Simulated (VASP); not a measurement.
# BaTiO3 (R3m) in VASP: single point with PBE

Aim: the single point of BaTiO3 with PBE.

Everything below comes from runs of VASP 6.6.1. Logs are shortened: lines on timing, memory, paths and dates and some standing lists are left out, and cuts for length are marked.

## Step 1: The cell of the first run

Symmetry: R3m, No. 160, trigonal system. Conventional cell: a = 5.726 Å, b = 5.726 Å, c = 7.069 Å, α = 90.00°, β = 90.00°, γ = 120.00°. Within 3.7 Å of Ba (site symmetry 3m) lie 12 O at 2.78 to 2.98 Å and 8 Ti at 3.43 to 3.64 Å. Ti (site symmetry 3m) has 6 O at 1.87 to 2.21 Å within 2.5 Å. Within 2.5 Å of O (site symmetry m) lie 2 Ti at 1.87 to 2.21 Å.

## Step 2: Single point, PBE

INCAR reads:

```
ALGO     = Normal         # electronic algorithm
EDIFF    = 1E-6           # SCF threshold, eV
ENCUT    = 1340           # plane-wave cutoff, eV
GGA      = PE             # functional
GGA_COMPAT= False        
ISIF     = 2              # what is computed and relaxed
ISMEAR   = 0              # smearing method
LASPH    = True           # aspherical terms in the spheres
LCHARG   = True           # write CHGCAR
LELF     = True           # ELF
LREAL    = False          # projectors in reciprocal space
LVHAR    = True         
LWAVE    = False          # write WAVECAR
NBANDS   = 28             # bands
NELM     = 120            # most SCF steps
PREC     = Accurate       # precision mode
SIGMA    = 0.02           # smearing width, eV
```

KPOINTS reads:

```
k-points
0
Gamma
  6 6 6
```

POSCAR reads:

```
BaTiO3
1.0
    2.8630706609      1.6529946168      2.3563003513
   -2.8630706609      1.6529946168      2.3563003513
    0.0000000000     -3.3059892335      2.3563003513
Ba Ti O
1 1 3
Direct
    0.0049545166      0.0049545166      0.0049545166
    0.5191875161      0.5191875161      0.5191875161
    0.4883938490      0.4883938490      0.9777702693
    0.4883938490      0.9777702693      0.4883938490
    0.9777702693      0.4883938490      0.4883938490
```

Potentials or basis: VASP PAW PBE potentials, release 64 (Ba_sv, Ti_sv, O_h).

The run is started by

```
cat potpaw_PBE.64/Ba_sv/POTCAR potpaw_PBE.64/Ti_sv/POTCAR potpaw_PBE.64/O_h/POTCAR > POTCAR
mpirun -np 1 vasp_std > vasp.out
```

OUTCAR:

```text
EDIFF = 1E-6
   ENCUT = 1340
   GGA = PE
   ISIF = 2
   ISMEAR = 0
   LASPH = True
   LREAL = False
   NELM = 120
   PREC = Accurate

 ion  position               nearest neighbor table
   1  0.005  0.005  0.005-   4 2.78   5 2.78   3 2.78   4 2.87   5 2.87   5 2.87   4 2.87   3 2.87
                             3 2.87   5 2.98   4 2.98   3 2.98   2 3.43   2 3.48   2 3.48   2 3.48
   2  0.519  0.519  0.519-   3 1.87   4 1.87   5 1.87   3 2.21   4 2.21   5 2.21   1 3.43   1 3.48
                             1 3.48   1 3.48   1 3.54   1 3.54   1 3.54   1 3.64
   3  0.488  0.488  0.978-   2 1.87   2 2.21   1 2.78   1 2.87   1 2.87   1 2.98
   4  0.488  0.978  0.488-   2 1.87   2 2.21   1 2.78   1 2.87   1 2.87   1 2.98
   5  0.978  0.488  0.488-   2 1.87   2 2.21   1 2.78   1 2.87   1 2.87   1 2.98

  LATTYP: Found a trigonal (rhomboedric) cell.
 ALAT       =     4.0597679931
 COS(alpha) =     0.0053009613

  Lattice vectors:

 A1 = (   2.8630706609,   1.6529946168,   2.3563003513)
 A2 = (  -2.8630706609,   1.6529946168,   2.3563003513)
 A3 = (   0.0000000000,  -3.3059892335,   2.3563003513)

Analysis of symmetry for initial positions (statically):
=====================================================================
 Subroutine PRICEL returns:
 Original cell was already a primitive cell.

 Routine SETGRP: Setting up the symmetry group for a
 trigonal (rhombohedral) supercell.

 Subroutine GETGRP returns: Found  6 space group operations
 (whereof  6 operations were pure point group operations)
 out of a pool of 12 trial point group operations.

The static configuration has the point symmetry C_3v.

Analysis of symmetry for dynamics (positions and initial velocities):
=====================================================================
 Subroutine PRICEL returns:
 Original cell was already a primitive cell.

 Routine SETGRP: Setting up the symmetry group for a
 trigonal (rhombohedral) supercell.

 Subroutine GETGRP returns: Found  6 space group operations
 (whereof  6 operations were pure point group operations)
 out of a pool of 12 trial point group operations.

The dynamic configuration has the point symmetry C_3v.

 Subroutine INISYM returns: Found  6 space group operations
 (whereof  6 operations are pure point group operations),
 and found     1 'primitive' translations

----------------------------------------------------------------------------------------

                                     Primitive cell

  volume of cell :      66.9091

  direct lattice vectors                    reciprocal lattice vectors
     2.863070661  1.652994617  2.356300351     0.174637674  0.100827108  0.141464705
    -2.863070661  1.652994617  2.356300351    -0.174637674  0.100827108  0.141464705
     0.000000000 -3.305989234  2.356300351     0.000000000 -0.201654216  0.141464705

  length of vectors
     4.059767993  4.059767993  4.059767993     0.246326380  0.246326380  0.246326380

  position of ions in fractional coordinates (direct lattice)
     0.004954517  0.004954517  0.004954517
     0.519187516  0.519187516  0.519187516
     0.488393849  0.488393849  0.977770269
     0.488393849  0.977770269  0.488393849
     0.977770269  0.488393849  0.488393849

  ion indices of the primitive-cell ions
   primitive index   ion index
                 1           1
                 2           2
                 3           3
                 4           4
                 5           5

----------------------------------------------------------------------------------------

 KPOINTS: k-points

Automatic generation of k-mesh.
 Grid dimensions read from file:
 generate k-points for:    6    6    6

 Generating k-lattice:

  Cartesian coordinates                     Fractional coordinates (reciprocal lattice)
     0.029106279  0.016804518  0.023577451     0.166666667  0.000000000  0.000000000
    -0.029106279  0.016804518  0.023577451     0.000000000  0.166666667  0.000000000
     0.000000000 -0.033609036  0.023577451    -0.000000000 -0.000000000  0.166666667

  Length of vectors
     0.041054397  0.041054397  0.041054397

  Shift w.r.t. Gamma in fractional coordinates (k-lattice)
     0.000000000  0.000000000  0.000000000

 Subroutine IBZKPT returns following result:
 ===========================================

 Found     32 irreducible k-points:

 Following reciprocal coordinates:
            Coordinates               Weight
  0.000000  0.000000  0.000000      1.000000
  0.166667  0.000000  0.000000      6.000000
  0.333333  0.000000  0.000000      6.000000
  0.500000  0.000000  0.000000      3.000000
  0.166667  0.166667  0.000000      6.000000
  0.333333  0.166667  0.000000     12.000000
[... 16 lines left out ...]
  0.500000  0.500000  0.166667      6.000000
 -0.333333  0.500000  0.166667     12.000000
 [... further k-points ...]
   k-points           NKPTS =     32   k-points in BZ     NKDIM =     32   number of bands    NBANDS=     28
   number of dos      NEDOS =    301   number of ions     NIONS =      5
   total plane-waves  NPLWV = 110592
   dimension x,y,z NGX =    48 NGY =   48 NGZ =   48
   dimension x,y,z NGXF=    96 NGYF=   96 NGZF=   96
   ions per type =               1   1   3
   NGX,Y,Z   is equivalent  to a cutoff of  19.66, 19.66, 19.66 a.u.
   NGXF,Y,Z  is equivalent  to a cutoff of  39.31, 39.31, 39.31 a.u.
 SYSTEM =  unknown system
   PREC   = accura    normal or accurate (medium, high low for compatibility)
   ISTART =      0    job   : 0-new  1-cont  2-samecut
   ICHARG =      2    charge: 1-file 2-atom 10-const
   ISPIN  =      1    spin polarized calculation?
   LNONCOLLINEAR =      F non collinear calculations
   LSORBIT =      F    spin-orbit coupling
   LASPH  =      T    aspherical Exc in radial PAW
   ENCUT  = 1340.0 eV  98.49 Ry    9.92 a.u.  12.12 12.12 12.12*2*pi/ulx,y,z
   NELM   =    120;   NELMIN=  2; NELMDL= -5     # of ELM steps
   EDIFF  = 0.1E-05   stopping-criterion for ELM
   LREAL  =      F    real-space projection
   EDIFFG = 0.1E-04   stopping-criterion for IOM
   NSW    =      0    number of steps for IOM
   IBRION =     -1    ionic relax: 0-MD 1-quasi-New 2-CG
   NFREE  =      0    steps in history (QN), initial steepest desc. (CG)
   ISIF   =      2    stress and relaxation
   ISYM   =      2    0-nonsym 1-usesym 2-fastsym
   POTIM  = 0.5000    time-step for ionic-motion
   TEBEG  =    0.0;   TEEND  =   0.0 temperature during run
   PSTRESS=    0.0 pullay stress
   NELECT =      40.0000    total number of electrons
   NUPDOWN=      -1.0000    fix difference up-down
   EMIN   =  10.00;   EMAX   =-10.00  energy-range for DOS
   EFERMI =   0.00;   METHOD = LEGACY
   ISMEAR =     0;   SIGMA  =   0.02  broadening in eV -4-tet -1-fermi 0-gaus
   EFERMI_NEDOS =   21; number of points for ismear=-14 and -15
   IALGO  =     38    algorithm
   IMIX   =      4    mixing-type and parameters
     AMIX     =   0.40;   BMIX     =  1.00
     AMIX_MAG =   1.60;   BMIX_MAG =  1.00
  volume/ion in A,a.u.               =      13.38        90.31
  Fermi-wavevector in a.u.,A,eV,Ry     =   1.379112  2.606145 25.877618  1.901951
  Thomas-Fermi vector in A             =   2.504112
   LORBIT       =      0    0 simple, 1 ext, 2 COOP (PROOUT), +10 PAW based schemes
   GGA     = PE    functional components
   LHFCALC =     F    Hartree Fock is set to
   AEXX    =    0.0000 exact exchange contribution
   IVDW    =     0    specifies the selected vdW correction
   LEPSILON=     F    determine dielectric tensor
   LRPA    =     F    only Hartree local field effects (RPA)
 non-spin polarized calculation
 Gauss-broadening in eV      SIGMA  =   0.02
  energy-cutoff  :     1340.00
  volume of cell :       66.91
 maximum number of plane-waves:      7484
   NGX = 25   NGY = 25   NGZ = 25

 number of electron      39.9999998 magnetization

 Free energy of the ion-electron system (eV)
  ---------------------------------------------------
  ext. energy  EPLUGINS =         0.00000000
  ---------------------------------------------------
  free energy    TOTEN  =       -40.08570503 eV

  energy without entropy =      -40.08570503  energy(sigma->0) =      -40.08570503

 E-fermi :   3.8667     XC(G=0): -11.0113

 val. band max:        3.7696883143   @ k =   0.5000   0.5000   0.5000
 cond. band min:       6.3572354652   @ k =   0.0000   0.0000   0.0000
 fundamental gap:      2.5875471508
 Fermi energy:         3.8667088436

 k-point     1 :       0.0000    0.0000    0.0000
  band No.  band energies     occupation
      1     -52.5186      2.00000
      2     -28.7741      2.00000
      3     -28.7713      2.00000
      4     -28.7713      2.00000
      5     -21.1227      2.00000
      6     -12.9319      2.00000
[... 20 lines left out ...]
     27       8.8369      0.00000
     28      10.6918      0.00000

 k-point     2 :       0.1667    0.0000    0.0000
  band No.  band energies     occupation
      1     -52.5184      2.00000
      2     -28.7833      2.00000
      3     -28.7726      2.00000
      4     -28.7709      2.00000
      5     -21.0995      2.00000
      6     -12.9421      2.00000
[... 20 lines left out ...]
     27       9.3268      0.00000
     28      11.3313      0.00000

 k-point     3 :       0.3333    0.0000    0.0000
  band No.  band energies     occupation
      1     -52.5180      2.00000
      2     -28.8048      2.00000
      3     -28.7719      2.00000
      4     -28.7701      2.00000
      5     -21.0525      2.00000
      6     -13.0292      2.00000
[... 20 lines left out ...]
     27      10.4628      0.00000
     28      11.9581      0.00000

 k-point     4 :       0.5000    0.0000    0.0000
  band No.  band energies     occupation
      1     -52.5178      2.00000
      2     -28.8155      2.00000
      3     -28.7714      2.00000
      4     -28.7697      2.00000
      5     -21.0285      2.00000
      6     -13.0932      2.00000
[... 578 lines left out ...]
     27      11.1095      0.00000
     28      11.9819      0.00000

 k-point    23 :       0.5000    0.5000    0.1667
  band No.  band energies     occupation
      1     -52.5168      2.00000
      2     -28.8130      2.00000
      3     -28.8114      2.00000
      4     -28.7794      2.00000
      5     -20.9526      2.00000
      6     -12.4541      2.00000
[... 20 lines left out ...]
     27      12.0831      0.00000
     28      12.3947      0.00000

 k-point    24 :      -0.3333    0.5000    0.1667
  band No.  band energies     occupation
      1     -52.5170      2.00000
      2     -28.8129      2.00000
      3     -28.8017      2.00000
      4     -28.7798      2.00000
      5     -20.9678      2.00000
      6     -12.6148      2.00000
[... 20 lines left out ...]
     27      11.7473      0.00000
     28      12.2043      0.00000

 [... further k-points ...]

------------------------ aborting loop because EDIFF is reached ----------------------------------------

  FORCE on cell =-STRESS in cart. coord.  units (eV):
  Direction    XX          YY          ZZ          XY          YZ          ZX
  --------------------------------------------------------------------------------------
  -------------------------------------------------------------------------------------
  Total        0.5573508      0.5573508      0.5468724      0.0000000      0.0000000      0.0000000
  in kB       13.3460814     13.3460814     13.0951719      0.0000000      0.0000000      0.0000000
  external PRESSURE =      13.2624449 kB  Pullay stress =       0.0000000 kB

 VOLUME and BASIS-vectors are now :
 -----------------------------------------------------------------------------
  energy-cutoff  :     1340.00
  volume of cell :       66.91
      direct lattice vectors                 reciprocal lattice vectors
     2.863070661  1.652994617  2.356300351     0.174637674  0.100827108  0.141464705
    -2.863070661  1.652994617  2.356300351    -0.174637674  0.100827108  0.141464705
     0.000000000 -3.305989234  2.356300351     0.000000000 -0.201654216  0.141464705

 POSITION                                       TOTAL-FORCE (eV/Angst)
 -----------------------------------------------------------------------------------
      0.00000      0.00000      0.03502         0.000000     -0.000000     -0.046062
      0.00000      0.00000      3.67009         0.000000     -0.000000     -0.048545
      0.00000     -1.61787      4.60553         0.000000     -0.015736      0.031535
     -1.40112      0.80894      4.60553        -0.013628      0.007868      0.031535
      1.40112      0.80894      4.60553         0.013628      0.007868      0.031535
 -----------------------------------------------------------------------------------
    total drift:                                0.000000     -0.000000     -0.001022

  FREE ENERGIE OF THE ION-ELECTRON SYSTEM (eV)
  ---------------------------------------------------
  free  energy   TOTEN  =       -40.0857050318 eV

  energy  without entropy=      -40.0857050318  energy(sigma->0) =      -40.08570503
```

Run time: 3.2 min. Hardware: 1 thread of Intel Xeon Platinum 8488C (Sapphire Rapids), shared host; peak memory 0.49 GiB.

What came out:

- Free energy: -40.0857 eV
- Pressure: 1.3 GPa
- Largest force: 0.049 eV/Å
- Band gap on the k mesh: 2.59 eV (least direct gap 3.12 eV)

Forces in eV/Å, atoms in the order of the input:
```
Ba   0.000  0.000 -0.046
Ti   0.000  0.000 -0.049
O    0.000 -0.016  0.032
O   -0.014  0.008  0.032
O    0.014  0.008  0.032
```

Caveat: spin-orbit coupling is left out, which moves the levels of the heavy elements.
